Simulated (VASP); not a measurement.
# Al in VASP: single point with LDA

Aim: the single point of Al with LDA.

Everything below comes from runs of VASP 6.6.1. Logs are shortened: lines on timing, memory, paths and dates and some standing lists are left out, and cuts for length are marked.

**1. The cell of the first run**

The cell holds a slab with vacuum, 4 atoms: a = 2.908 Å, b = 2.908 Å, c = 29.499 Å, α = 90.00°, β = 90.00°, γ = 120.00°.

**2. Single point, LDA**

INCAR reads:

```
PREC = Accurate
ENCUT = 400
EDIFF = 1E-6
ISMEAR = 1
SIGMA = 0.1
LREAL = False
LASPH = True
NELM = 120
ALGO = Normal
ISIF = 2
LWAVE = False
LCHARG = False
LDIPOL = True
IDIPOL = 3
DIPOL = 0.5 0.5 0.681
GGA = CA
NBANDS = 14
GGA_COMPAT = False
NELMDL = -8
```

KPOINTS reads:

```
regular mesh
0
Gamma
  15 15 1
```

POSCAR reads:

```
Al
1.0
    2.9080631804      0.0000000000      0.0000000000
   -1.4540315902      2.5184565900      0.0000000000
    0.0000000000      0.0000000000     29.4988746379
Al
4
Direct
    0.6666666667      0.3333333333      0.5685319165
    0.3333333333      0.6666666667      0.6442886519
    0.0000000000      0.0000000000      0.7179324032
    0.6666666667      0.3333333333      0.7929828065
```

Potentials or basis: VASP PAW LDA potentials, release 64 (Al).

Command:

```console
cat potpaw_LDA.64/Al/POTCAR > POTCAR
mpirun -np 1 vasp_std > vasp.out
```

OUTCAR:

```text
PREC = Accurate
   ENCUT = 400
   EDIFF = 1E-6
   ISMEAR = 1
   LREAL = False
   LASPH = True
   NELM = 120
   ISIF = 2
   GGA = CA
   NELMDL = -8

 ion  position               nearest neighbor table
   1  0.667  0.333  0.569-   2 2.80   2 2.80   2 2.80
   2  0.333  0.667  0.644-   3 2.75   3 2.75   3 2.75   1 2.80   1 2.80   1 2.80
   3  0.000  0.000  0.718-   2 2.75   2 2.75   2 2.75   4 2.78   4 2.78   4 2.78
   4  0.667  0.333  0.793-   3 2.78   3 2.78   3 2.78

  LATTYP: Found a hexagonal cell.
 ALAT       =     2.9080631804
 C/A-ratio  =    10.1438217838

  Lattice vectors:

 A1 = (   2.9080631804,   0.0000000000,   0.0000000000)
 A2 = (  -1.4540315902,   2.5184565900,   0.0000000000)
 A3 = (   0.0000000000,   0.0000000000,  29.4988746379)

Analysis of symmetry for initial positions (statically):
=====================================================================
 Subroutine PRICEL returns:
 Original cell was already a primitive cell.

 Routine SETGRP: Setting up the symmetry group for a
 hexagonal supercell.

 Subroutine GETGRP returns: Found  6 space group operations
 (whereof  6 operations were pure point group operations)
 out of a pool of 24 trial point group operations.

The static configuration has the point symmetry C_3v.

Analysis of symmetry for dynamics (positions and initial velocities):
=====================================================================
 Subroutine PRICEL returns:
 Original cell was already a primitive cell.

 Routine SETGRP: Setting up the symmetry group for a
 hexagonal supercell.

 Subroutine GETGRP returns: Found  6 space group operations
 (whereof  6 operations were pure point group operations)
 out of a pool of 24 trial point group operations.

The dynamic configuration has the point symmetry C_3v.

 Subroutine INISYM returns: Found  6 space group operations
 (whereof  6 operations are pure point group operations),
 and found     1 'primitive' translations

----------------------------------------------------------------------------------------

                                     Primitive cell

  volume of cell :     216.0448

  direct lattice vectors                    reciprocal lattice vectors
     2.908063180  0.000000000  0.000000000     0.343871484  0.198534294  0.000000000
    -1.454031590  2.518456590  0.000000000     0.000000000  0.397068587  0.000000000
     0.000000000  0.000000000 29.498874638     0.000000000  0.000000000  0.033899598

  length of vectors
     2.908063180  2.908063180 29.498874638     0.397068587  0.397068587  0.033899598

  position of ions in fractional coordinates (direct lattice)
     0.666666667  0.333333333  0.568531916
     0.333333333  0.666666667  0.644288652
     0.000000000  0.000000000  0.717932403
     0.666666667  0.333333333  0.792982806

  ion indices of the primitive-cell ions
   primitive index   ion index
                 1           1
                 2           2
                 3           3
                 4           4

----------------------------------------------------------------------------------------

 KPOINTS: regular mesh

Automatic generation of k-mesh.
 Grid dimensions read from file:
 generate k-points for:   15   15    1

 Generating k-lattice:

  Cartesian coordinates                     Fractional coordinates (reciprocal lattice)
     0.022924766  0.013235620  0.000000000     0.066666667  0.000000000  0.000000000
     0.000000000  0.026471239  0.000000000     0.000000000  0.066666667  0.000000000
     0.000000000  0.000000000  0.033899598     0.000000000  0.000000000  1.000000000

  Length of vectors
     0.026471239  0.026471239  0.033899598

  Shift w.r.t. Gamma in fractional coordinates (k-lattice)
     0.000000000  0.000000000  0.000000000

 Subroutine IBZKPT returns following result:
 ===========================================

 Found     27 irreducible k-points:

 Following reciprocal coordinates:
            Coordinates               Weight
  0.000000  0.000000  0.000000      1.000000
  0.066667 -0.000000  0.000000      6.000000
  0.133333  0.000000  0.000000      6.000000
  0.200000 -0.000000  0.000000      6.000000
  0.266667  0.000000  0.000000      6.000000
  0.333333  0.000000  0.000000      6.000000
[... 16 lines left out ...]
  0.333333  0.200000  0.000000     12.000000
  0.400000  0.200000  0.000000      6.000000
 [... further k-points ...]
   k-points           NKPTS =     27   k-points in BZ     NKDIM =     27   number of bands    NBANDS=     14
   number of dos      NEDOS =    301   number of ions     NIONS =      4
   total plane-waves  NPLWV =  76800
   dimension x,y,z NGX =    20 NGY =   20 NGZ =  192
   dimension x,y,z NGXF=    40 NGYF=   40 NGZF=  384
   ions per type =               4
   NGX,Y,Z   is equivalent  to a cutoff of  11.43, 11.43, 10.82 a.u.
   NGXF,Y,Z  is equivalent  to a cutoff of  22.87, 22.87, 21.64 a.u.
 SYSTEM =  unknown system
   PREC   = accura    normal or accurate (medium, high low for compatibility)
   ISTART =      0    job   : 0-new  1-cont  2-samecut
   ICHARG =      2    charge: 1-file 2-atom 10-const
   ISPIN  =      1    spin polarized calculation?
   LNONCOLLINEAR =      F non collinear calculations
   LSORBIT =      F    spin-orbit coupling
   LASPH  =      T    aspherical Exc in radial PAW
   ENCUT  =  400.0 eV  29.40 Ry    5.42 a.u.   4.74  4.74 48.11*2*pi/ulx,y,z
   NELM   =    120;   NELMIN=  2; NELMDL= -8     # of ELM steps
   EDIFF  = 0.1E-05   stopping-criterion for ELM
   LREAL  =      F    real-space projection
   EDIFFG = 0.1E-04   stopping-criterion for IOM
   NSW    =      0    number of steps for IOM
   IBRION =     -1    ionic relax: 0-MD 1-quasi-New 2-CG
   NFREE  =      0    steps in history (QN), initial steepest desc. (CG)
   ISIF   =      2    stress and relaxation
   ISYM   =      2    0-nonsym 1-usesym 2-fastsym
   POTIM  = 0.5000    time-step for ionic-motion
   TEBEG  =    0.0;   TEEND  =   0.0 temperature during run
   PSTRESS=    0.0 pullay stress
   NELECT =      12.0000    total number of electrons
   NUPDOWN=      -1.0000    fix difference up-down
   EMIN   =  10.00;   EMAX   =-10.00  energy-range for DOS
   EFERMI =   0.00;   METHOD = LEGACY
   ISMEAR =     1;   SIGMA  =   0.10  broadening in eV -4-tet -1-fermi 0-gaus
   EFERMI_NEDOS =   21; number of points for ismear=-14 and -15
   IALGO  =     38    algorithm
   IMIX   =      4    mixing-type and parameters
     AMIX     =   0.40;   BMIX     =  1.00
     AMIX_MAG =   1.60;   BMIX_MAG =  1.00
  volume/ion in A,a.u.               =      54.01       364.49
  Fermi-wavevector in a.u.,A,eV,Ry     =   0.624627  1.180374  5.308432  0.390159
  Thomas-Fermi vector in A             =   1.685250
   LORBIT       =      0    0 simple, 1 ext, 2 COOP (PROOUT), +10 PAW based schemes
   GGA     = CA    functional components
   LHFCALC =     F    Hartree Fock is set to
   AEXX    =    0.0000 exact exchange contribution
   IVDW    =     0    specifies the selected vdW correction
   LEPSILON=     F    determine dielectric tensor
   LRPA    =     F    only Hartree local field effects (RPA)
 non-spin polarized calculation
 Methfessel and Paxton  Order N= 1 SIGMA  =   0.10
  energy-cutoff  :      400.00
  volume of cell :      216.04
 maximum number of plane-waves:      3949
 NGX is ok and might be reduce to    20

 dipolmoment           0.000000      0.000000     -0.001936 electrons x Angstroem

 number of electron      12.0000000 magnetization

 dipolmoment           0.000000      0.000000      0.000441 electrons x Angstroem

 Free energy of the ion-electron system (eV)
  ---------------------------------------------------
  ext. energy  EPLUGINS =         0.00000000
  ---------------------------------------------------
  free energy    TOTEN  =       -15.77094998 eV

  energy without entropy =      -15.77163678  energy(sigma->0) =      -15.77117891

 E-fermi :  -0.4160     XC(G=0):  -3.7840

 val. band max:       -0.4744338016   @ k =   0.2667   0.2000   0.0000
 cond. band min:      -0.3748213941   @ k =   0.3333   0.2000   0.0000
 fundamental gap:      0.0996124075
 Fermi energy:        -0.4159635104

 k-point     1 :       0.0000    0.0000    0.0000
  band No.  band energies     occupation
      1     -11.3006      2.00000
      2     -10.0693      2.00000
      3      -8.3119      2.00000
      4      -5.7978      2.00000
      5      -3.4375      2.00000
      6      -0.3144     -0.05328
      7       2.0945      0.00000
      8       3.3645      0.00000
      9       3.6572      0.00000
     10       4.3371      0.00000
     11       4.3494      0.00000
     12       5.6801      0.00000
     13       5.7480      0.00000
     14       7.5381      0.00000

 k-point     2 :       0.0667   -0.0000    0.0000
  band No.  band energies     occupation
      1     -11.1974      2.00000
      2      -9.9668      2.00000
      3      -8.2103      2.00000
      4      -5.6963      2.00000
      5      -3.3412      2.00000
      6      -0.2185     -0.01733
      7       2.1909      0.00000
      8       3.4656      0.00000
      9       3.7617      0.00000
     10       4.4367      0.00000
     11       4.4518      0.00000
     12       5.7758      0.00000
     13       5.8425      0.00000
     14       7.5231      0.00000

 k-point     3 :       0.1333    0.0000    0.0000
  band No.  band energies     occupation
      1     -10.8884      2.00000
      2      -9.6597      2.00000
      3      -7.9061      2.00000
      4      -5.3927      2.00000
      5      -3.0526      2.00000
      6       0.0659     -0.00000
      7       2.4706      0.00000
      8       3.7603      0.00000
      9       4.0726      0.00000
     10       4.6933      0.00000
     11       4.7543      0.00000
     12       5.3623      0.00000
     13       6.0932      0.00000
     14       6.1355      0.00000

 k-point     4 :       0.2000   -0.0000    0.0000
  band No.  band energies     occupation
      1     -10.3750      2.00000
      2      -9.1495      2.00000
      3      -7.4007      2.00000
      4      -4.8893      2.00000
      5      -2.5735      2.00000
      6       0.5156     -0.00000
      7       2.6473      0.00000
      8       3.2984      0.00000
      9       4.0938      0.00000
     10       4.3279      0.00000
     11       4.6050      0.00000
     12       5.2384      0.00000
     13       5.3101      0.00000
     14       5.7395      0.00000

 k-point     5 :       0.2667    0.0000    0.0000
  band No.  band energies     occupation
      1      -9.6594      2.00000
      2      -8.4385      2.00000
      3      -6.6969      2.00000
      4      -4.1916      2.00000
      5      -1.9116      2.00000
      6       0.5302     -0.00000
      7       1.3504     -0.00000
      8       2.0444      0.00000
      9       3.4033      0.00000
     10       3.8994      0.00000
     11       5.0149      0.00000
[... 276 lines left out ...]
 k-point    22 :       0.2667    0.2000    0.0000
  band No.  band energies     occupation
      1      -7.5342      2.00000
      2      -6.3284      2.00000
      3      -4.6163      2.00000
      4      -2.2355      2.00000
      5      -1.5868      2.00000
      6      -0.4744      1.82606
      7      -0.2184     -0.01729
      8       0.2784     -0.00000
      9       0.9284     -0.00000
     10       1.4163     -0.00000
     11       2.7724      0.00000
     12       3.4034      0.00000
     13       4.0052      0.00000
     14       5.2742      0.00000

 k-point    23 :       0.3333    0.2000    0.0000
  band No.  band energies     occupation
      1      -6.3347      2.00000
      2      -5.1406      2.00000
      3      -3.4783      2.00000
      4      -3.3925      2.00000
      5      -2.1993      2.00000
      6      -0.9944      2.00000
      7      -0.5140      2.04595
      8      -0.3748      0.36470
      9       0.7956     -0.00000
     10       1.3787     -0.00000
     11       2.0883      0.00000
     12       2.6107      0.00000
     13       4.2145      0.00000
     14       4.5497      0.00000

 k-point    24 :       0.4000    0.2000    0.0000
  band No.  band energies     occupation
      1      -4.9608      2.00000
      2      -4.9393      2.00000
      3      -3.8079      2.00000
      4      -3.7637      2.00000
      5      -2.2949      2.00000
      6      -1.7515      2.00000
      7      -0.6701      2.00192
      8       0.0537     -0.00000
      9       0.7727     -0.00000
     10       1.0038     -0.00000
     11       2.3106      0.00000
     12       2.6009      0.00000
     13       2.9803      0.00000
     14       4.7718      0.00000

 [... further k-points ...]

------------------------ aborting loop because EDIFF is reached ----------------------------------------

 vacuum level on the upper side and lower side of the slab       (xc-potential included)        -0.104        -0.114

  FORCE on cell =-STRESS in cart. coord.  units (eV):
  Direction    XX          YY          ZZ          XY          YZ          ZX
  --------------------------------------------------------------------------------------
  -------------------------------------------------------------------------------------
  Total       -2.3136868     -2.3136868      0.4279392      0.0000000      0.0000000     -0.0000000
  in kB      -17.1581867    -17.1581867      3.1735760      0.0000000      0.0000000     -0.0000000
  external PRESSURE =     -10.3809325 kB  Pullay stress =       0.0000000 kB

 VOLUME and BASIS-vectors are now :
 -----------------------------------------------------------------------------
  energy-cutoff  :      400.00
  volume of cell :      216.04
      direct lattice vectors                 reciprocal lattice vectors
     2.908063180  0.000000000  0.000000000     0.343871484  0.198534294  0.000000000
    -1.454031590  2.518456590  0.000000000     0.000000000  0.397068587  0.000000000
     0.000000000  0.000000000 29.498874638     0.000000000  0.000000000  0.033899598

 POSITION                                       TOTAL-FORCE (eV/Angst)
 -----------------------------------------------------------------------------------
      1.45403      0.83949     16.77105         0.000000     -0.000000      0.000195
     -0.00000      1.67897     19.00579        -0.000000      0.000000     -0.128933
      0.00000      0.00000     21.17820         0.000000      0.000000      0.058975
      1.45403      0.83949     23.39210        -0.000000      0.000000      0.069763
 -----------------------------------------------------------------------------------
    total drift:                               -0.000000      0.000000     -0.000014

  FREE ENERGIE OF THE ION-ELECTRON SYSTEM (eV)
  ---------------------------------------------------
  free  energy   TOTEN  =       -15.7709499772 eV

  energy  without entropy=      -15.7716367830  energy(sigma->0) =      -15.77117891

 vacuum level on the upper side and lower side of the slab         3.547         3.537
```

Wall time 1.7 min (1 thread of Intel Xeon 8481C, shared host); peak memory 0.22 GiB.

Results:

- Free energy: -15.7709 eV
- Largest force: 0.129 eV/Å
- Band gap on the k mesh: zero (bands 6 and 7 overlap by 1.91 eV)

Forces on the atoms (eV/Å):
```
Al   0.000  0.000  0.000
Al   0.000  0.000 -0.129
Al   0.000  0.000  0.059
Al   0.000  0.000  0.070
```

The gap in the log of VASP goes by the Fermi energy; the results here count the filled bands.